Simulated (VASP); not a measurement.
# BeAlO4 (I-4) in VASP: single point with PBE

Aim: the single point of BeAlO4 with PBE.

Program: VASP 6.6.1. These are calculated values, not measurements. Logs are shortened: lines on timing, memory, paths and dates and some standing lists are left out, and cuts for length are marked.

**1. The cell of the first run**

The structure is tetragonal, space group I-4 (No. 82). Conventional cell: a = 4.389 Å, b = 4.389 Å, c = 6.744 Å, α = 90.00°, β = 90.00°, γ = 90.00°. Within 2.0 Å of Al (site symmetry -4) lie 4 O at 1.46 Å. Be (site symmetry -4) has 4 O at 1.53 Å within 2.0 Å. Within 2.0 Å of O (site symmetry 1) lie 1 Al at 1.46 Å and 1 Be at 1.53 Å.

**2. Single point, PBE**

Input file INCAR:

```
PREC = Accurate
ENCUT = 600
EDIFF = 1E-6
ISMEAR = -1
SIGMA = 0.1
LREAL = F
LASPH = T
NELM = 120
ALGO = Normal
ISIF = 2
LWAVE = F
LCHARG = F
GGA = PE
NBANDS = 24
GGA_COMPAT = F
```

Input file KPOINTS:

```
regular mesh
0
Gamma
  8 8 8
```

Input file POSCAR:

```
BeAlO4
1.0
    0.0000000000      4.3885690000      0.0000000000
    4.3885690000      0.0000000000      0.0000000000
    2.1942840000      2.1942840000     -3.3720630000
Al Be O
1 1 4
Direct
    0.0000000000      0.0000000000      0.0000000000
    0.7500000000      0.2500000000      0.5000000000
    0.3640000000      0.0020000000      0.7400000000
    0.9980000000      0.1040000000      0.2600000000
    0.8960000000      0.2580000000      0.7400000000
    0.7420000000      0.6360000000      0.2600000000
```

Potentials or basis: VASP PAW PBE potentials, release 64 (Al, Be, O).

Run with:

```console
cat potpaw_PBE.64/Al/POTCAR potpaw_PBE.64/Be/POTCAR potpaw_PBE.64/O/POTCAR > POTCAR
mpirun -np 1 vasp_std > vasp.out
```

OUTCAR:

```text
PREC = Accurate
   ENCUT = 600
   EDIFF = 1E-6
   ISMEAR = -1
   LREAL = F
   LASPH = T
   NELM = 120
   ISIF = 2
   GGA = PE

 ion  position               nearest neighbor table
   1  0.000  0.000  0.000-   4 1.46   5 1.46   3 1.46   6 1.46   2 2.77   2 2.77   2 2.77   2 2.77

   2  0.750  0.250  0.500-   5 1.53   4 1.53   6 1.53   3 1.53   1 2.77   1 2.77   1 2.77   1 2.77

   3  0.364  0.002  0.740-   1 1.46   2 1.53
   4  0.998  0.104  0.260-   1 1.46   2 1.53
   5  0.896  0.258  0.740-   1 1.46   2 1.53
   6  0.742  0.636  0.260-   1 1.46   2 1.53

  LATTYP: Found a body centered tetragonal cell.
 ALAT       =     4.3885690000
 C/A-ratio  =     1.5367483114

  Lattice vectors:

 A1 = (  -2.1942840000,   2.1942850000,   3.3720630000)
 A2 = (   2.1942850000,  -2.1942840000,   3.3720630000)
 A3 = (   2.1942840000,   2.1942840000,  -3.3720630000)

Analysis of symmetry for initial positions (statically):
=====================================================================
 Subroutine PRICEL returns:
 Original cell was already a primitive cell.

 Routine SETGRP: Setting up the symmetry group for a
 body centered tetragonal supercell.

 Subroutine GETGRP returns: Found  4 space group operations
 (whereof  4 operations were pure point group operations)
 out of a pool of 16 trial point group operations.

The static configuration has the point symmetry S_4 .

Analysis of symmetry for dynamics (positions and initial velocities):
=====================================================================
 Subroutine PRICEL returns:
 Original cell was already a primitive cell.

 Routine SETGRP: Setting up the symmetry group for a
 body centered tetragonal supercell.

 Subroutine GETGRP returns: Found  4 space group operations
 (whereof  4 operations were pure point group operations)
 out of a pool of 16 trial point group operations.

The dynamic configuration has the point symmetry S_4 .

 Subroutine INISYM returns: Found  4 space group operations
 (whereof  4 operations are pure point group operations),
 and found     1 'primitive' translations

----------------------------------------------------------------------------------------

                                     Primitive cell

  volume of cell :      64.9444

  direct lattice vectors                    reciprocal lattice vectors
     0.000000000  4.388569000  0.000000000     0.000000000  0.227864709  0.148277148
     4.388569000  0.000000000  0.000000000     0.227864709  0.000000000  0.148277148
     2.194284000  2.194284000 -3.372063000     0.000000000  0.000000000 -0.296554364

  length of vectors
     4.388569000  4.388569000  4.582638260     0.271861065  0.271861065  0.296554364

  position of ions in fractional coordinates (direct lattice)
     0.000000000  0.000000000  0.000000000
     0.750000000  0.250000000  0.500000000
     0.364000000  0.002000000  0.740000000
     0.998000000  0.104000000  0.260000000
     0.896000000  0.258000000  0.740000000
     0.742000000  0.636000000  0.260000000

  ion indices of the primitive-cell ions
   primitive index   ion index
                 1           1
                 2           2
                 3           3
                 4           4
                 5           5
                 6           6

----------------------------------------------------------------------------------------

 KPOINTS: regular mesh

Automatic generation of k-mesh.
 Grid dimensions read from file:
 generate k-points for:    8    8    8

 Generating k-lattice:

  Cartesian coordinates                     Fractional coordinates (reciprocal lattice)
     0.000000000  0.028483089  0.018534644     0.125000000  0.000000000  0.000000000
     0.028483089  0.000000000  0.018534644     0.000000000  0.125000000  0.000000000
     0.000000000  0.000000000 -0.037069296     0.000000000  0.000000000  0.125000000

  Length of vectors
     0.033982633  0.033982633  0.037069296

  Shift w.r.t. Gamma in fractional coordinates (k-lattice)
     0.000000000  0.000000000  0.000000000

 Subroutine IBZKPT returns following result:
 ===========================================

 Found     78 irreducible k-points:

 Following reciprocal coordinates:
            Coordinates               Weight
  0.000000  0.000000  0.000000      1.000000
  0.125000  0.000000  0.000000      8.000000
  0.250000  0.000000  0.000000      8.000000
  0.375000  0.000000 -0.000000      8.000000
  0.500000  0.000000  0.000000      4.000000
  0.125000  0.125000  0.000000      8.000000
[... 16 lines left out ...]
 -0.375000  0.250000  0.000000      8.000000
 -0.250000  0.375000 -0.000000      8.000000
 [... further k-points ...]
   k-points           NKPTS =     78   k-points in BZ     NKDIM =     78   number of bands    NBANDS=     24
   number of dos      NEDOS =    301   number of ions     NIONS =      6
   total plane-waves  NPLWV =  51840
   dimension x,y,z NGX =    36 NGY =   36 NGZ =   40
   dimension x,y,z NGXF=    72 NGYF=   72 NGZF=   80
   ions per type =               1   1   4
   NGX,Y,Z   is equivalent  to a cutoff of  13.64, 13.64, 14.51 a.u.
   NGXF,Y,Z  is equivalent  to a cutoff of  27.27, 27.27, 29.02 a.u.
 SYSTEM =  unknown system
   PREC   = accura    normal or accurate (medium, high low for compatibility)
   ISTART =      0    job   : 0-new  1-cont  2-samecut
   ICHARG =      2    charge: 1-file 2-atom 10-const
   ISPIN  =      1    spin polarized calculation?
   LNONCOLLINEAR =      F non collinear calculations
   LSORBIT =      F    spin-orbit coupling
   LASPH  =      T    aspherical Exc in radial PAW
   ENCUT  =  600.0 eV  44.10 Ry    6.64 a.u.   8.77  8.77  9.15*2*pi/ulx,y,z
   NELM   =    120;   NELMIN=  2; NELMDL= -5     # of ELM steps
   EDIFF  = 0.1E-05   stopping-criterion for ELM
   LREAL  =      F    real-space projection
   EDIFFG = 0.1E-04   stopping-criterion for IOM
   NSW    =      0    number of steps for IOM
   IBRION =     -1    ionic relax: 0-MD 1-quasi-New 2-CG
   NFREE  =      0    steps in history (QN), initial steepest desc. (CG)
   ISIF   =      2    stress and relaxation
   ISYM   =      2    0-nonsym 1-usesym 2-fastsym
   POTIM  = 0.5000    time-step for ionic-motion
   TEBEG  =    0.0;   TEEND  =   0.0 temperature during run
   PSTRESS=    0.0 pullay stress
   NELECT =      29.0000    total number of electrons
   NUPDOWN=      -1.0000    fix difference up-down
   EMIN   =  10.00;   EMAX   =-10.00  energy-range for DOS
   EFERMI =   0.00;   METHOD = LEGACY
   ISMEAR =    -1;   SIGMA  =   0.10  broadening in eV -4-tet -1-fermi 0-gaus
   EFERMI_NEDOS =   21; number of points for ismear=-14 and -15
   IALGO  =     38    algorithm
   IMIX   =      4    mixing-type and parameters
     AMIX     =   0.40;   BMIX     =  1.00
     AMIX_MAG =   1.60;   BMIX_MAG =  1.00
  volume/ion in A,a.u.               =      10.82        73.04
  Fermi-wavevector in a.u.,A,eV,Ry     =   1.251297  2.364608 21.303234  1.565744
  Thomas-Fermi vector in A             =   2.385251
   LORBIT       =      0    0 simple, 1 ext, 2 COOP (PROOUT), +10 PAW based schemes
   GGA     = PE    functional components
   LHFCALC =     F    Hartree Fock is set to
   AEXX    =    0.0000 exact exchange contribution
   IVDW    =     0    specifies the selected vdW correction
   LEPSILON=     F    determine dielectric tensor
   LRPA    =     F    only Hartree local field effects (RPA)
 non-spin polarized calculation
  energy-cutoff  :      600.00
  volume of cell :       64.94
 maximum number of plane-waves:      2197
   NGX = 17   NGY = 17   NGZ = 19

 number of electron      28.9999998 magnetization

 Free energy of the ion-electron system (eV)
  ---------------------------------------------------
  ext. energy  EPLUGINS =         0.00000000
  ---------------------------------------------------
  free energy    TOTEN  =       -28.19364234 eV

  energy without entropy =      -27.92220426  energy(sigma->0) =      -28.05792330

 E-fermi :  -0.1514     XC(G=0):  -9.2031

 val. band max:       -0.1524006645   @ k =   0.5000   0.1250   0.0000
 cond. band min:      -0.1508174479   @ k =   0.3750   0.3750  -0.0000
 fundamental gap:      0.0015832166
 Fermi energy:        -0.1513687303

 k-point     1 :       0.0000    0.0000    0.0000
  band No.  band energies     occupation
      1     -18.7291      2.00000
      2     -16.5504      2.00000
      3     -16.5504      2.00000
      4     -16.4619      2.00000
      5      -5.3537      2.00000
      6      -4.1547      2.00000
[... 16 lines left out ...]
     23      17.2641      0.00000
     24      17.2641      0.00000

 k-point     2 :       0.1250    0.0000    0.0000
  band No.  band energies     occupation
      1     -18.6743      2.00000
      2     -16.6167      2.00000
      3     -16.5592      2.00000
      4     -16.4722      2.00000
      5      -5.3210      2.00000
      6      -4.2031      2.00000
[... 16 lines left out ...]
     23      16.9302      0.00000
     24      17.3346      0.00000

 k-point     3 :       0.2500    0.0000    0.0000
  band No.  band energies     occupation
      1     -18.5240      2.00000
      2     -16.8034      2.00000
      3     -16.5754      2.00000
      4     -16.4939      2.00000
      5      -5.2274      2.00000
      6      -4.2290      2.00000
[... 16 lines left out ...]
     23      16.7452      0.00000
     24      17.4001      0.00000

 k-point     4 :       0.3750    0.0000   -0.0000
  band No.  band energies     occupation
      1     -18.3317      2.00000
      2     -17.0343      2.00000
      3     -16.5838      2.00000
      4     -16.5212      2.00000
      5      -5.1211      2.00000
      6      -4.1894      2.00000
[... 16 lines left out ...]
     23      16.4150      0.00000
     24      17.1959      0.00000

 k-point     5 :       0.5000    0.0000    0.0000
  band No.  band energies     occupation
      1     -18.2285      2.00000
      2     -17.1537      2.00000
      3     -16.5833      2.00000
      4     -16.5362      2.00000
      5      -5.0781      2.00000
      6      -4.1466      2.00000
[... 16 lines left out ...]
     23      16.2307      0.00000
     24      17.0937      0.00000

 k-point     6 :       0.1250    0.1250    0.0000
  band No.  band energies     occupation
      1     -18.5874      2.00000
      2     -16.7005      2.00000
      3     -16.5912      2.00000
      4     -16.4902      2.00000
      5      -5.2475      2.00000
      6      -4.2623      2.00000
[... 16 lines left out ...]
     23      16.9864      0.00000
     24      17.5759      0.00000
[... 379 lines left out ...]
 k-point    21 :       0.5000    0.2500    0.0000
  band No.  band energies     occupation
      1     -18.1255      2.00000
      2     -17.1933      2.00000
      3     -16.6830      2.00000
      4     -16.5262      2.00000
      5      -4.9896      2.00000
      6      -4.3613      2.00000
[... 16 lines left out ...]
     23      16.5711      0.00000
     24      16.9622      0.00000

 k-point    22 :      -0.2500    0.5000    0.0000
  band No.  band energies     occupation
      1     -18.1255      2.00000
      2     -17.1836      2.00000
      3     -16.7256      2.00000
      4     -16.4930      2.00000
      5      -5.0029      2.00000
      6      -4.4181      2.00000
[... 16 lines left out ...]
     23      16.1780      0.00000
     24      17.0535      0.00000

 k-point    23 :      -0.3750    0.2500    0.0000
  band No.  band energies     occupation
      1     -18.2886      2.00000
      2     -17.0187      2.00000
      3     -16.6705      2.00000
      4     -16.5026      2.00000
      5      -5.1287      2.00000
      6      -4.5290      2.00000
[... 16 lines left out ...]
     23      16.5686      0.00000
     24      16.9656      0.00000

 k-point    24 :      -0.2500    0.3750   -0.0000
  band No.  band energies     occupation
      1     -18.2885      2.00000
      2     -17.0041      2.00000
      3     -16.7156      2.00000
      4     -16.4718      2.00000
      5      -5.1356      2.00000
      6      -4.5665      2.00000
[... 16 lines left out ...]
     23      16.1737      0.00000
     24      16.8611      0.00000

 [... further k-points ...]
[... 5 lines left out ...]
  --------------------------------------------------------------------------------------
  -------------------------------------------------------------------------------------
  Total       30.2435090     30.2435090     35.7703470      0.0000003      0.0000053      0.0000053
  in kB      746.1071803    746.1071803    882.4542384      0.0000076      0.0001308      0.0001308
  external PRESSURE =     791.5561996 kB  Pullay stress =       0.0000000 kB

 VOLUME and BASIS-vectors are now :
 -----------------------------------------------------------------------------
  energy-cutoff  :      600.00
  volume of cell :       64.94
      direct lattice vectors                 reciprocal lattice vectors
     0.000000000  4.388569000  0.000000000     0.000000000  0.227864709  0.148277148
     4.388569000  0.000000000  0.000000000     0.227864709  0.000000000  0.148277148
     2.194284000  2.194284000 -3.372063000     0.000000000  0.000000000 -0.296554364

 POSITION                                       TOTAL-FORCE (eV/Angst)
 -----------------------------------------------------------------------------------
      0.00000      0.00000      0.00000        -0.000000      0.000000      0.000000
      2.19428      4.38857     -1.68603        -0.000000     -0.000000      0.000000
      1.63255      3.22121     -2.49533        -5.210137      8.891453      7.658773
      1.02693      4.95031     -0.87674         8.891450      5.210137     -7.658773
      2.75602      5.55593     -2.49533         5.210140     -8.891450      7.658773
      3.36164      3.82683     -0.87674        -8.891453     -5.210140     -7.658773
 -----------------------------------------------------------------------------------
    total drift:                                0.000028      0.000025     -0.000005

  FREE ENERGIE OF THE ION-ELECTRON SYSTEM (eV)
  ---------------------------------------------------
  free  energy   TOTEN  =       -28.1936423394 eV

  energy  without entropy=      -27.9222042611  energy(sigma->0) =      -28.05792330
```

It took 2.6 min on 1 thread of Intel Xeon 8481C, shared host; peak memory 0.29 GiB.

What came out:

```yaml
Free_energy: -28.1936 eV
Pressure: 79.2 GPa
Largest_force: 12.840 eV/Å
Band_gap_on_the_k_mesh: zero (an odd number of electrons rules out a gap without spin polarisation)
```

Forces in eV/Å, atoms in the order of the input:
```
Al   0.000  0.000  0.000
Be   0.000  0.000  0.000
O   -5.210  8.891  7.659
O    8.891  5.210 -7.659
O    5.210 -8.891  7.659
O   -8.891 -5.210 -7.659
```

Stress tensor (GPa, compression positive):
```
74.61  0.00  0.00
 0.00 74.61  0.00
 0.00  0.00 88.25
```

Levels at points of the mesh, in eV from the Fermi level:
```csv
k point,band 12,band 13,band 14,band 15,band 16,band 17
"(0.00, 0.00, 0.00)",-0.61,-0.56,-0.36,0.15,0.15,8.29
"(0.50, 0.00, 0.00)",-1.16,-0.85,-0.11,-0.02,0.20,11.05
"(0.50, 0.50, 0.00)",-1.50,-0.87,-0.17,0.16,0.25,11.50
"(0.00, 0.00, 0.50)",-1.51,-1.24,-0.99,0.22,0.22,10.87
```

Caveat: the stress differs along the axes, from 75 to 88 GPa; an odd number of electrons without spin polarisation forces a metal; a magnetic or distorted state may lie lower.
